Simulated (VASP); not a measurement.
Here is a VASP 6.6.1 calculation.

File INCAR:

```
SYSTEM = Al
ALGO = Normal
EDIFF = 1E-7
EDIFFG = -0.01
ENCUT = 450
GGA = CA
GGA_COMPAT = .FALSE.
IBRION = 2
ISIF = 2
ISMEAR = -1
LASPH = .TRUE.
LCHARG = .FALSE.
LREAL = .FALSE.
LWAVE = .FALSE.
NELM = 120
NELMIN = 4
NSW = 50
PREC = Accurate
SIGMA = 0.1
```

Contents of KPOINTS:

```
k-points
0
G
  7 7 4
  0 0 0
```

Contents of POSCAR:

```
Al
1.0
    2.8124550000      0.0000000000      0.0000000000
   -1.4062280000      2.4356580000      0.0000000000
    0.0000000000      0.0000000000      4.8668500000
Al
2
Direct
    0.6596007496      0.3238811224      0.7568109975
    0.3041249779      0.6555270982      0.2424707817
```

Potentials or basis: VASP PAW LDA potentials, release 64 (Al).

Command:

```bash
$ cat potpaw_LDA.64/Al/POTCAR > POTCAR
$ mpirun -np 1 vasp_std > vasp.out
```

(1) Predict the band gap on the k mesh.

(2) What does it give for the energy gained by relaxing?

## Answers

(1) zero (bands 3 and 4 overlap by 6.27 eV).

(2) 3.1 meV/atom.

Caveat: the k points lie up to 0.37 Å⁻¹ apart, too coarse for converged energies and pressures of a metal.

The LDA relaxation behind this (2 atoms in its input) took 53 s (wall time) on one MPI rank of Intel Xeon (Emerald Rapids). The host was shared with other jobs.
